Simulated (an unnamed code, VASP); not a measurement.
**CdO in VASP and in the unnamed code**

```
Cd O
1.0
     0.00000    2.34815    2.34815
     2.34815    0.00000    2.34815
     2.34815    2.34815    0.00000
Cd O
1 1
Direct
  0.00000 0.00000 0.00000
  0.50000 0.50000 0.50000
```

Alike in both runs: task single point; functional PBE; dispersion D4; k mesh 8 × 8 × 8; occupations gaussian, width 0.05 eV; no spin polarisation.

```csv
,VASP,unnamed code
version,VASP 6.6.1,unnamed code
potentials or method,"VASP PAW PBE potentials, release 64 (Cd_sv_GW, O)","scalar-relativistic, plane waves, PAW"
plane-wave cutoff (eV),700,420
valence electrons in the cell,26,26
```

|  | VASP | unnamed code | unnamed code less VASP |
| --- | --- | --- | --- |
| gap on the k mesh at the Fermi level (eV) | none | none | - |
| pressure (GPa) | 2.5 | 2.8 | +0.21 |

A gap of «none» marks a metal or a gap that the smearing closes.

Time and hardware:

- unnamed code: 0.51 s of wall time on 4 threads of an Arm Neoverse V1, started by `dft run input.yaml --threads 4 --pin off --max-ram 8192MiB --backend cpu --events-out ev --progress --plain --runs-dir out`.

Each time is that of a single run on a host shared with other jobs, which can slow it. A time includes anything else that the run computed. The unnamed code was a development build.
